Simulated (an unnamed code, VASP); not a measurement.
Ta2SiO2 in VASP and in the unnamed code

```
Ta Si O
1.0
     3.56365    0.00000    0.00000
    -1.78183    3.08622    0.00000
     0.00000    0.00000    4.97760
Ta Si O
2 1 2
Direct
  0.66667 0.33333 0.61558
  0.33333 0.66667 0.38442
  0.00000 0.00000 0.00000
  0.33333 0.66667 0.86955
  0.66667 0.33333 0.13045
```

Alike in both runs: task relaxation of cell and atoms; functional PBE; k mesh 6 × 6 × 4; occupations gaussian, width 0.1 eV; no spin polarisation.

```csv
,VASP,unnamed code
version,VASP 6.6.1,unnamed code
potentials or method,"VASP PAW PBE potentials, release 64 (Ta_pv, Si, O), cutoff 600 eV","scalar-relativistic, plane waves, PAW"
valence electrons in the cell,38,42
```

|  | VASP | unnamed code | unnamed code less VASP |
| --- | --- | --- | --- |
| gap on the k mesh at the Fermi level, each at its own relaxed structure (eV) | none | none | - |
| relaxed volume (Å³/atom) | 12.78 | 14.31 | +1.532 |
| relaxed cell length with the largest relative difference (Å) | 8.403 | 9.684 | +1.2803 |

A gap of «none» marks a metal or a gap that the smearing closes. One of these differences is far larger than is usual between the two programs; its cause wasn't traced. VASP's potentials hold 38 valence electrons a cell and the unnamed code's 42, so a difference there can come from the potentials and not from the codes.

Spin-orbit coupling is off throughout. Noted on VASP's run: the volume moved by over 15 %.

Cost of the runs:

|  | VASP | unnamed code |
| --- | --- | --- |
| wall time | not given | 111 s |
| run on | 1 core | 1 thread |
| processor | Intel Xeon 6975P-C (Granite Rapids) | Arm Neoverse V1 |
| launch command | `mpirun -np 1 vasp_std > vasp.out` | `dft run input.yaml --threads 1 --pin off --max-ram 2048MiB --backend cpu --events-out ev --progress --plain --runs-dir out` |

Each run was timed once on a host shared with other jobs, which can slow it. The unnamed code's time covers its whole relaxation, of 39 steps. The unnamed code was a development build. These times show the scale of the cost.
